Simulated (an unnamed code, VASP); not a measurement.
## One calculation of Na, two programs

File INCAR:

```
SYSTEM = Na
PREC = Accurate
ENCUT = 520
EDIFF = 1E-6
ISMEAR = 0
SIGMA = 0.15
LREAL = .False.
LASPH = .True.
NELM = 100
ALGO = Fast
ISIF = 2
LWAVE = .False.
LCHARG = .False.
GGA = PS
NBANDS = 14
```

Contents of KPOINTS:

```
Automatic mesh
0
Gamma
  12 12 8
  0 0 0
```

The input POSCAR:

```
Na
1.0
    3.8235060126      0.0000000000      0.0000000000
   -1.9117530063      3.3112533384      0.0000000000
    0.0000000000      0.0000000000      6.3386200000
Na
2
Direct
    0.3333333333      0.6666666667      0.2500000000
    0.6666666667      0.3333333333      0.7500000000
```

Input for the unnamed code:

```yaml
crystal:
  lattice:
    - [3.8235060126, 0.0, 0.0]
    - [-1.9117530063, 3.3112533384, 0.0]
    - [0.0, 0.0, 6.33862]
  atoms:
    - { symbol: Na, position: [0.3333333333, 0.6666666667, 0.25] }
    - { symbol: Na, position: [0.6666666667, 0.3333333333, 0.75] }
basis:
  ecutwfc: 420
kpoints:
  mp_grid: { grid: [12, 12, 8] }
hamiltonian:
  xc: pbesol
scf:
  occupations: { method: gaussian, width: 0.15 }
output:
  forces: true
  stress: true
  eigenvalues: true
```

Change from the starting cell: strain +0.015 along x and y, +0.030 along z, atoms carried along.

Alike in both runs: task single point; functional PBEsol; k mesh 12 × 12 × 8; occupations gaussian, width 0.15 eV; no spin polarisation.

|  | VASP | unnamed code |
| --- | --- | --- |
| version | VASP 6.6.1 | unnamed code |
| potentials or method | VASP PAW PBE potentials, release 64 (Na_pv) | scalar-relativistic, plane waves, PAW |
| plane-wave cutoff (eV) | 520 | 420 |
| valence electrons in the cell | 14 | 18 |

VASP gave:

| Property | Result |
| --- | --- |
| gap on the k mesh at the Fermi level (eV) | none |
| pressure (GPa) | -0.7 |
| traceless stress, the component that is largest in VASP (GPa) | -0.17 |

**Question.** Which values does the unnamed code return?

**Answer.** gap on the k mesh at the Fermi level (eV): none; pressure (GPa): -0.6; traceless stress, the component that is largest in VASP (GPa): -0.17.

VASP's potentials were made for PBE, not for PBEsol. A gap of «none» marks a metal or a gap that the smearing closes. VASP's potentials hold 14 valence electrons a cell and the unnamed code's 18, so a difference there can come from the potentials and not from the codes.

Cost of the runs:

|  | unnamed code | VASP |
| --- | --- | --- |
| wall time | 6.8 s | not given |
| run on | 1 thread | 1 core |
| processor | Arm Neoverse N1 | Intel Xeon 6975P-C (Granite Rapids) |
| launch command | `dft run input.yaml --threads 1 --pin off --max-ram 2560MiB --backend cpu --events-out ev --progress --plain --runs-dir out` | `mpirun -np 1 vasp_std > vasp.out` |

Each run was timed once on a shared host, so it is rough. A time includes anything else that the run computed. The unnamed code was a development build. These times show the scale of the cost.
